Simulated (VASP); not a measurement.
InSi15C16 (a cell with a defect), 32 atoms in the cell. The cell holds a defect, 32 atoms: a = 6.188 Å, b = 6.188 Å, c = 10.129 Å, α = 90.00°, β = 90.00°, γ = 120.00°. 

| Item | Value |
| --- | --- |
| Program | VASP 6.6.1 |
| Task | single point |
| Functional | r2SCAN |
| Potentials or basis | VASP PAW PBE potentials, release 64 (Si, In_d, C) |
| Cutoff | 580 eV |
| k mesh | 1 × 1 × 1, shifted |
| Occupations | fermi-dirac, width 0.01 eV |
| Spin | no spin polarisation |
| Dipole correction | no |
| Charge | 1 |
| Further INCAR settings | LREAL = Auto; ALGO = Normal; EDIFF = 1e-06; NBANDS = 90; NELECT = 136.0 |

Potentials or basis: VASP PAW PBE potentials, release 64 (Si, In_d, C).

Command:

```sh
$ cat potpaw_PBE.64/Si/POTCAR potpaw_PBE.64/In_d/POTCAR potpaw_PBE.64/C/POTCAR > POTCAR
$ cp INCAR.step1 INCAR
$ mpirun -np 1 vasp_std > vasp.out
$ cp INCAR.step2 INCAR
$ mpirun -np 1 vasp_std > vasp.out
```

Hardware: 1 thread of Intel Xeon 8481C (shared host).

Q: Estimate the wall time of this run.

A: Run time: 31 min on 1 thread of Intel Xeon 8481C (shared host), peak memory 0.6 GiB. Counts: k points 6.
